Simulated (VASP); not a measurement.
Input of a VASP 6.6.1 run:

POSCAR

```
S
1.0
   10.5000000000      0.0000000000      0.0000000000
    0.0000000000     11.0000000000      0.0000000000
    0.0000000000      0.0000000000     11.5000000000
S
1
Direct
    0.5000000000      0.5045454500      0.5000000000
```

The input INCAR.step1:

```
SYSTEM = S
  PREC = Accurate
  ENCUT = 440
  ISMEAR = 0
  SIGMA = 0.005
  LREAL = .False.
  LASPH = .True.
  NELM = 200
  ISPIN = 2
  MAGMOM = 2.1
  NBANDS = 13
  GGA = PE
  ALGO = Normal
  EDIFF = 1E-5
  LWAVE = .True.
  LCHARG = .False.
  GGA_COMPAT = .False.
  NELMDL = -8
```

The input INCAR.step2:

```
SYSTEM = S
  PREC = Accurate
  ENCUT = 440
  EDIFF = 1E-6
  ISMEAR = 0
  SIGMA = 0.005
  LREAL = .False.
  LASPH = .True.
  NELM = 200
  ALGO = Normal
  ISIF = 2
  LWAVE = .False.
  LCHARG = .False.
  ISPIN = 2
  MAGMOM = 2.1
  LORBIT = 11
  METAGGA = R2SCAN
  LMIXTAU = .True.
  NBANDS = 13
  ISTART = 1
  GGA_COMPAT = .False.
```

File KPOINTS:

```
Automatic mesh
0
Gamma
  1 1 1
  0 0 0
```

Potentials or basis: VASP PAW PBE potentials, release 64 (S).

Command:

```bash
$ cat potpaw_PBE.64/S/POTCAR > POTCAR
$ cp INCAR.step1 INCAR
$ mpirun -np 1 vasp_gam > vasp.out
$ cp INCAR.step2 INCAR
$ mpirun -np 1 vasp_gam > vasp.out
```

**Question.** Estimate the site moments.

**Answer.** S +1.13 μB.

**Question.** Estimate the net moment.

**Answer.** 2.00 μB per cell.

**Question.** What does it give for the gap between the frontier levels?

**Answer.** 1.43 eV.

The r2SCAN single point behind this took 4.1 min of wall time on one MPI rank of Intel Xeon 6975P-C (Granite Rapids). The host was shared with other jobs.
